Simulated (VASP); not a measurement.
Write the native input for VASP 6.6.1 that does the following.

| Quantity | Value |
| --- | --- |
| Task | single point |
| Functional | r2SCAN |
| Potentials or basis | VASP PAW PBE potentials, release 64 (Ag, S, Tl_d) |
| Cutoff | 520 eV |
| k mesh | 6 × 6 × 4 |
| Occupations | fermi-dirac, width 0.02 eV |
| Spin | no spin polarisation |
| Dipole correction | no |
| Further INCAR settings | ALGO = Normal; EDIFF = 1e-06; NBANDS = 26 |

TlAgS2:

```
Ag S Tl
1.0
     4.13844    0.00000    0.00000
     0.00000    4.13844    0.00000
     0.00000    0.00000    6.00234
Ag S Tl
1 2 1
Direct
  0.00000 0.00000 0.00000
  0.00000 0.50000 0.24458
  0.50000 0.00000 0.75542
  0.50000 0.50000 0.50000
```

The input as run:

POSCAR

```
TlAgS2
1.0
    4.1384416820      0.0000000000      0.0000000000
    0.0000000000      4.1384416820      0.0000000000
    0.0000000000      0.0000000000      6.0023381176
Ag S Tl
1 2 1
Direct
    0.0000000000      0.0000000000      0.0000000000
    0.0000000000      0.5000000000      0.2445828485
    0.5000000000      0.0000000000      0.7554171515
    0.5000000000      0.5000000000      0.5000000000
```

INCAR.step1

```
PREC     = Accurate       # precision mode
ENCUT    = 520            # plane-wave cutoff, eV
ISMEAR   = -1             # smearing method
SIGMA    = 0.02           # smearing width, eV
LREAL    = False          # projectors in reciprocal space
LASPH    = True           # aspherical terms in the spheres
NELM     = 100            # most SCF steps
NBANDS   = 26             # bands
GGA      = PE             # functional
ALGO     = Normal         # electronic algorithm
EDIFF    = 1E-4           # SCF threshold, eV
LWAVE    = True           # write WAVECAR
LCHARG   = False          # write CHGCAR
```

INCAR.step2

```
PREC     = Accurate       # precision mode
ENCUT    = 520            # plane-wave cutoff, eV
EDIFF    = 1E-6           # SCF threshold, eV
ISMEAR   = -1             # smearing method
SIGMA    = 0.02           # smearing width, eV
LREAL    = False          # projectors in reciprocal space
LASPH    = True           # aspherical terms in the spheres
NELM     = 100            # most SCF steps
ALGO     = Normal         # electronic algorithm
ISIF     = 2              # what is computed and relaxed
LWAVE    = False          # write WAVECAR
LCHARG   = False          # write CHGCAR
METAGGA  = R2SCAN         # meta-GGA
LMIXTAU  = True         
NBANDS   = 26             # bands
ISTART   = 1
```

KPOINTS

```
regular mesh
0
Gamma
  6 6 4
```

Potentials or basis: VASP PAW PBE potentials, release 64 (Ag, S, Tl_d).

Run with:

```sh
$ cat potpaw_PBE.64/Ag/POTCAR potpaw_PBE.64/S/POTCAR potpaw_PBE.64/Tl_d/POTCAR > POTCAR
$ cp INCAR.step1 INCAR
$ mpirun -np 1 vasp_std > vasp.out
$ cp INCAR.step2 INCAR
$ mpirun -np 1 vasp_std > vasp.out
```

Results of the run:

```
Pressure               : -0.1 GPa
Largest force          : 0.014 eV/Å
Band gap on the k mesh : zero (filled and empty bands touch)
```

Caveat: the PAW data sets were made with another functional, which shifts forces and pressure a little; spin-orbit coupling is left out, which moves the levels of the heavy elements.

Run time: 4.4 min on 1 thread of Intel Xeon 8259CL, with other jobs on the host, peak memory 0.28 GiB.
